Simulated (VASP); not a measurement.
Wanted: the native input for a VASP 6.6.1 run.

- Task: single point
- Functional: PBE
- Potentials or basis: VASP PAW PBE potentials, release 64 (Na_pv, I)
- Cutoff: 520 eV
- k mesh: 8 × 8 × 8
- Occupations: gaussian, width 0.02 eV
- Spin: no spin polarisation
- Dipole correction: no
- Further INCAR settings: ALGO = Normal; EDIFF = 1e-06; NBANDS = 14

The structure of NaI lies in POSCAR:

```
NaI
1.0
    4.0622261350      0.0000000000      0.0000000000
    0.0000000000      4.0622261350      0.0000000000
    0.0000000000      0.0000000000      4.0622261350
Na I
1 1
Direct
    0.0000000000      0.0000000000      0.0000000000
    0.5000000000      0.5000000000      0.5000000000
```

These files were run (other wordings do the same):

INCAR

```
SYSTEM = NaI
ALGO = Normal
EDIFF = 1E-6
ENCUT = 520
GGA = PE
ISIF = 2
ISMEAR = 0
LASPH = .TRUE.
LCHARG = .FALSE.
LREAL = .FALSE.
LWAVE = .FALSE.
NBANDS = 14
NELM = 80
PREC = Accurate
SIGMA = 0.02
```

KPOINTS

```
k-points
0
G
  8 8 8
  0 0 0
```

Potentials or basis: VASP PAW PBE potentials, release 64 (Na_pv, I).

The run is started by

```sh
$ cat potpaw_PBE.64/Na_pv/POTCAR potpaw_PBE.64/I/POTCAR > POTCAR
$ mpirun -np 1 vasp_std > vasp.out
```

It gave:

```json
{
  "Pressure": "0.0 GPa",
  "Band gap on the k mesh": "2.28 eV (least direct gap 2.82 eV)"
}
```

Caveat: spin-orbit coupling is left out, which moves the levels of the heavy elements.

Run time: 18 s on 1 thread of Intel(R) Xeon(R) Platinum 8259CL CPU @ 2.50GHz (Skylake/Cascade Lake), on a shared host, peak memory 0.18 GiB.
